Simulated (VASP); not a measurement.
# ZrAl5N6 (P-6m2) in VASP: a series of runs

The runs below take ZrAl5N6 through single point, relaxation of cell and atoms, with PBE.

Program: VASP 6.6.1. These are calculated values, not measurements. Logs are shortened: lines on timing, memory, paths and dates and some standing lists are left out, and cuts for length are marked.

## (1) The cell of the first run

The structure is hexagonal, space group P-6m2 (No. 187). The conventional cell has a = 2.915 Å, b = 2.915 Å, c = 15.553 Å, α = 90.00°, β = 90.00°, γ = 120.00°. Zr (site symmetry -6m2) has 6 N at 2.23 Å and 6 Zr at 2.91 Å within 3.0 Å. Within 2.8 Å of Al (site symmetry 3m) lie 6 N at 2.09 to 2.10 Å. Within 2.8 Å of Al (site symmetry -6m2) lie 6 N at 2.11 Å. Within 2.8 Å of Al (site symmetry 3m) lie 6 N at 2.10 to 2.11 Å. Within 2.8 Å of N (site symmetry 3m) lie 3 Al at 2.09 Å and 3 Zr at 2.23 Å and 1 N at 2.49 Å. N (site symmetry 3m) has 6 Al at 2.10 to 2.11 Å and 2 N at 2.54 to 2.55 Å within 2.8 Å. N (site symmetry 3m) has 6 Al at 2.10 to 2.11 Å and 2 N at 2.49 to 2.54 Å within 2.8 Å.

## (2) Single point, PBE, collinear spin

The input, INCAR:

```
PREC = Accurate
ENCUT = 520
EDIFF = 1E-6
ISMEAR = 0
SIGMA = 0.1
LREAL = False
LASPH = True
NELM = 150
ALGO = Normal
ISIF = 2
LWAVE = False
LCHARG = True
ISPIN = 2
MAGMOM = 1 0 0 0 0 0 0 0 0 0 0 0
LORBIT = 11
LMAXMIX = 4
GGA = PE
LELF = True
LVHAR = True
NBANDS = 44
```

The input, KPOINTS:

```
Automatic mesh
0
Gamma
  6 6 1
```

The input, POSCAR:

```
ZrAl5N6
1.0
    2.9146840760      0.0000000000      0.0000000000
   -1.4573420380      2.5241904538      0.0000000000
    0.0000000000      0.0000000000     15.5529301124
Zr Al N
1 5 6
Direct
    0.6666666667      0.3333333333      0.5000000000
    0.3333333333      0.6666666667      0.6738956705
    0.3333333333      0.6666666667      0.0000000000
    0.3333333333      0.6666666667      0.3261043295
    0.6666666667      0.3333333333      0.8369103078
    0.6666666667      0.3333333333      0.1630896922
    0.0000000000      0.0000000000      0.5944744042
    0.0000000000      0.0000000000      0.9181332359
    0.0000000000      0.0000000000      0.2452859475
    0.0000000000      0.0000000000      0.7547140525
    0.0000000000      0.0000000000      0.0818667641
    0.0000000000      0.0000000000      0.4055255958
```

Potentials or basis: VASP PAW PBE potentials, release 64 (Zr_sv, Al, N).

On the command line:

```
$ cat potpaw_PBE.64/Zr_sv/POTCAR potpaw_PBE.64/Al/POTCAR potpaw_PBE.64/N/POTCAR > POTCAR
$ mpirun -np 1 vasp_std > vasp.out
```

OUTCAR:

```text
PREC = Accurate
   ENCUT = 520
   EDIFF = 1E-6
   ISMEAR = 0
   LREAL = False
   LASPH = True
   NELM = 150
   ISIF = 2
   ISPIN = 2
   LORBIT = 11
   GGA = PE

 ion  position               nearest neighbor table
   1  0.667  0.333  0.500-   7 2.23  12 2.23   7 2.23  12 2.23   7 2.23  12 2.23   2 3.19   4 3.19
                             2 3.19   4 3.19   2 3.19   4 3.19
   2  0.333  0.667  0.674-   7 2.09   7 2.09   7 2.09  10 2.10  10 2.10  10 2.10   5 3.04   5 3.04
                             5 3.04   1 3.19   1 3.19   1 3.19
   3  0.333  0.667  0.000-   8 2.11  11 2.11   8 2.11  11 2.11   8 2.11  11 2.11   5 3.04   6 3.04
                             5 3.04   6 3.04   5 3.04   6 3.04
   4  0.333  0.667  0.326-  12 2.09  12 2.09  12 2.09   9 2.10   9 2.10   9 2.10   6 3.04   6 3.04
                             6 3.04   1 3.19   1 3.19   1 3.19
   5  0.667  0.333  0.837-   8 2.10   8 2.10   8 2.10  10 2.11  10 2.11  10 2.11   2 3.04   2 3.04
                             2 3.04   3 3.04   3 3.04   3 3.04
   6  0.667  0.333  0.163-  11 2.10  11 2.10  11 2.10   9 2.11   9 2.11   9 2.11   4 3.04   4 3.04
                             4 3.04   3 3.04   3 3.04   3 3.04
   7  0.000  0.000  0.594-   2 2.09   2 2.09   2 2.09   1 2.23   1 2.23   1 2.23
   8  0.000  0.000  0.918-   5 2.10   5 2.10   5 2.10   3 2.11   3 2.11   3 2.11
   9  0.000  0.000  0.245-   4 2.10   4 2.10   4 2.10   6 2.11   6 2.11   6 2.11
  10  0.000  0.000  0.755-   2 2.10   2 2.10   2 2.10   5 2.11   5 2.11   5 2.11
  11  0.000  0.000  0.082-   6 2.10   6 2.10   6 2.10   3 2.11   3 2.11   3 2.11
  12  0.000  0.000  0.406-   4 2.09   4 2.09   4 2.09   1 2.23   1 2.23   1 2.23

  LATTYP: Found a hexagonal cell.
 ALAT       =     2.9146840760
 C/A-ratio  =     5.3360603437

  Lattice vectors:

 A1 = (   2.9146840760,   0.0000000000,   0.0000000000)
 A2 = (  -1.4573420380,   2.5241904538,   0.0000000000)
 A3 = (   0.0000000000,   0.0000000000,  15.5529301124)

Analysis of symmetry for initial positions (statically):
=====================================================================
 Subroutine PRICEL returns:
 Original cell was already a primitive cell.

 Routine SETGRP: Setting up the symmetry group for a
 hexagonal supercell.

 Subroutine GETGRP returns: Found 12 space group operations
 (whereof 12 operations were pure point group operations)
 out of a pool of 24 trial point group operations.

The static configuration has the point symmetry D_3h.

Analysis of symmetry for dynamics (positions and initial velocities):
=====================================================================
 Subroutine PRICEL returns:
 Original cell was already a primitive cell.

 Routine SETGRP: Setting up the symmetry group for a
 hexagonal supercell.

 Subroutine GETGRP returns: Found 12 space group operations
 (whereof 12 operations were pure point group operations)
 out of a pool of 24 trial point group operations.

The dynamic configuration has the point symmetry D_3h.

Analysis of structural, dynamic, and magnetic symmetry:
=====================================================================
 Subroutine PRICEL returns:
 Original cell was already a primitive cell.

 Routine SETGRP: Setting up the symmetry group for a
 hexagonal supercell.

 Subroutine GETGRP returns: Found 12 space group operations
 (whereof 12 operations were pure point group operations)
 out of a pool of 24 trial point group operations.

The overall configuration has the point symmetry D_3h.

 Subroutine INISYM returns: Found 12 space group operations
 (whereof 12 operations are pure point group operations),
 and found     1 'primitive' translations

----------------------------------------------------------------------------------------

                                     Primitive cell

  volume of cell :     114.4263

  direct lattice vectors                    reciprocal lattice vectors
     2.914684076  0.000000000  0.000000000     0.343090357  0.198083310  0.000000000
    -1.457342038  2.524190454  0.000000000     0.000000000  0.396166620  0.000000000
     0.000000000  0.000000000 15.552930112     0.000000000  0.000000000  0.064296566

  length of vectors
     2.914684076  2.914684076 15.552930112     0.396166620  0.396166620  0.064296566

  position of ions in fractional coordinates (direct lattice)
     0.666666667  0.333333333  0.500000000
     0.333333333  0.666666667  0.673895671
     0.333333333  0.666666667  0.000000000
[... 81 lines left out ...]
   NSW    =      0    number of steps for IOM
   IBRION =     -1    ionic relax: 0-MD 1-quasi-New 2-CG
   NFREE  =      0    steps in history (QN), initial steepest desc. (CG)
   ISIF   =      2    stress and relaxation
   ISYM   =      2    0-nonsym 1-usesym 2-fastsym
   POTIM  = 0.5000    time-step for ionic-motion
   TEBEG  =    0.0;   TEEND  =   0.0 temperature during run
   PSTRESS=    0.0 pullay stress
   NELECT =      57.0000    total number of electrons
   NUPDOWN=      -1.0000    fix difference up-down
   EMIN   =  10.00;   EMAX   =-10.00  energy-range for DOS
   EFERMI =   0.00;   METHOD = LEGACY
   ISMEAR =     0;   SIGMA  =   0.10  broadening in eV -4-tet -1-fermi 0-gaus
   EFERMI_NEDOS =   21; number of points for ismear=-14 and -15
   IALGO  =     38    algorithm
   IMIX   =      4    mixing-type and parameters
     AMIX     =   0.40;   BMIX     =  1.00
     AMIX_MAG =   1.60;   BMIX_MAG =  1.00
  volume/ion in A,a.u.               =       9.54        64.35
  Fermi-wavevector in a.u.,A,eV,Ry     =   1.297750  2.452393 22.914335  1.684156
  Thomas-Fermi vector in A             =   2.429123
   LORBIT       =     11    0 simple, 1 ext, 2 COOP (PROOUT), +10 PAW based schemes
   GGA     = PE    functional components
   LHFCALC =     F    Hartree Fock is set to
   AEXX    =    0.0000 exact exchange contribution
   IVDW    =     0    specifies the selected vdW correction
   LEPSILON=     F    determine dielectric tensor
   LRPA    =     F    only Hartree local field effects (RPA)
 spin polarized calculation
 Gauss-broadening in eV      SIGMA  =   0.10
  energy-cutoff  :      520.00
  volume of cell :      114.43
 maximum number of plane-waves:      3141
 NGX is ok and might be reduce to    24

 number of electron      57.0000002 magnetization       0.8475699

 Free energy of the ion-electron system (eV)
  ---------------------------------------------------
  ext. energy  EPLUGINS =         0.00000000
  ---------------------------------------------------
  free energy    TOTEN  =       -86.37098979 eV

  energy without entropy =      -86.36259563  energy(sigma->0) =      -86.36679271

 E-fermi :  10.6972     XC(G=0): -11.9899

 val. band max:       10.4776356903   @ k =   0.1667  -0.0000   0.0000
 cond. band min:      10.7479805789   @ k =   0.0000   0.0000   0.0000
 fundamental gap:      0.2703448885
 Fermi energy:        10.6972109614

 spin component 1

 k-point     1 :       0.0000    0.0000    0.0000
  band No.  band energies     occupation
      1     -38.2141      1.00000
      2     -16.6756      1.00000
      3     -15.4600      1.00000
      4     -15.4600      1.00000
      5      -7.3504      1.00000
      6      -6.9112      1.00000
[... 290 lines left out ...]
     39      17.4097      0.00000
     40      17.6140      0.00000
 Fermi energy:        10.6972109614

 spin component 2

 k-point     1 :       0.0000    0.0000    0.0000
  band No.  band energies     occupation
      1     -37.9240      1.00000
      2     -16.4220      1.00000
      3     -15.1239      1.00000
      4     -15.1239      1.00000
      5      -7.3386      1.00000
      6      -6.8936      1.00000
[... 290 lines left out ...]
     39      17.4340      0.00000
     40      17.8014      0.00000
 [bands above 40 left out]

------------------------ aborting loop because EDIFF is reached ----------------------------------------

  FORCE on cell =-STRESS in cart. coord.  units (eV):
  Direction    XX          YY          ZZ          XY          YZ          ZX
  --------------------------------------------------------------------------------------
  -------------------------------------------------------------------------------------
  Total       -0.1444596     -0.1444596      0.7515460      0.0000000      0.0000000      0.0000000
  in kB       -2.0226981     -2.0226981     10.5230183      0.0000000      0.0000000      0.0000000
  external PRESSURE =       2.1592074 kB  Pullay stress =       0.0000000 kB

 VOLUME and BASIS-vectors are now :
 -----------------------------------------------------------------------------
  energy-cutoff  :      520.00
  volume of cell :      114.43
      direct lattice vectors                 reciprocal lattice vectors
     2.914684076  0.000000000  0.000000000     0.343090357  0.198083310  0.000000000
    -1.457342038  2.524190454  0.000000000     0.000000000  0.396166620  0.000000000
     0.000000000  0.000000000 15.552930112     0.000000000  0.000000000  0.064296566

 POSITION                                       TOTAL-FORCE (eV/Angst)
 -----------------------------------------------------------------------------------
      1.45734      0.84140      7.77647        -0.000000      0.000000      0.000000
     -0.00000      1.68279     10.48105         0.000000     -0.000000     -0.043355
     -0.00000      1.68279      0.00000        -0.000000      0.000000      0.000000
     -0.00000      1.68279      5.07188        -0.000000     -0.000000      0.043355
      1.45734      0.84140     13.01641        -0.000000      0.000000     -0.030338
      1.45734      0.84140      2.53652        -0.000000     -0.000000      0.030338
      0.00000      0.00000      9.24582         0.000000     -0.000000      0.211837
      0.00000      0.00000     14.27966         0.000000     -0.000000      0.035740
      0.00000      0.00000      3.81492         0.000000     -0.000000     -0.047195
      0.00000      0.00000     11.73801         0.000000     -0.000000      0.047195
      0.00000      0.00000      1.27327         0.000000     -0.000000     -0.035740
      0.00000      0.00000      6.30711         0.000000     -0.000000     -0.211837
 -----------------------------------------------------------------------------------
    total drift:                               -0.000000      0.000000      0.000000

  FREE ENERGIE OF THE ION-ELECTRON SYSTEM (eV)
  ---------------------------------------------------
  free  energy   TOTEN  =       -86.3709897856 eV

  energy  without entropy=      -86.3625956306  energy(sigma->0) =      -86.36679271

 total charge

# of ion       s       p       d       tot
------------------------------------------
    1        2.198   6.054   1.851  10.103
    2        0.313   0.353   0.000   0.666
    3        0.309   0.345   0.000   0.654
    4        0.313   0.353   0.000   0.666
    5        0.311   0.346   0.000   0.657
    6        0.311   0.346   0.000   0.657
    7        1.245   2.547   0.000   3.791
    8        1.238   2.545   0.000   3.784
    9        1.239   2.539   0.000   3.779
   10        1.239   2.539   0.000   3.779
   11        1.238   2.545   0.000   3.784
   12        1.245   2.547   0.000   3.791
--------------------------------------------------
tot         11.199  23.060   1.851  36.110

 magnetization (x)

# of ion       s       p       d       tot
------------------------------------------
    1        0.015   0.032   0.421   0.468
    2        0.002  -0.000   0.000   0.001
    3        0.001  -0.000   0.000   0.001
    4        0.002  -0.000   0.000   0.001
    5        0.002   0.000   0.000   0.002
    6        0.002   0.000   0.000   0.002
    7        0.000   0.031   0.000   0.032
    8        0.000   0.001   0.000   0.001
    9        0.001   0.007   0.000   0.007
   10        0.001   0.007   0.000   0.007
   11        0.000   0.001   0.000   0.001
   12        0.000   0.031   0.000   0.032
--------------------------------------------------
tot          0.027   0.107   0.421   0.556
```

It took 1.9 min on 1 thread of Intel Xeon Platinum 8259CL at 2.50GHz (Skylake/Cascade Lake), shared host; peak memory 0.32 GiB.

Results:

| Quantity | Value |
| --- | --- |
| Free energy | -86.3710 eV |
| Pressure | 0.2 GPa |
| Largest force | 0.212 eV/Å |
| Net moment | 0.85 μB per cell |
| Site moments | Zr +0.47; Al +0.00; N +0.03, +0.00, +0.01 (each value once) μB |
| Valence electrons inside the program's atomic spheres | Zr 10.10; Al 0.67, 0.65, 0.66 (each value once); N 3.79, 3.78 (each value once) |

Forces on the atoms (eV/Å):
```
Zr   0.000  0.000  0.000
Al   0.000  0.000 -0.043
Al   0.000  0.000  0.000
Al   0.000  0.000  0.043
Al   0.000  0.000 -0.030
Al   0.000  0.000  0.030
N    0.000  0.000  0.212
N    0.000  0.000  0.036
N    0.000  0.000 -0.047
N    0.000  0.000  0.047
N    0.000  0.000 -0.036
N    0.000  0.000 -0.212
```

Caveat: the k points lie up to 0.41 Å⁻¹ apart; a moment this small can come from the mesh or the smearing.

(Part 1 of 2 ends here.)
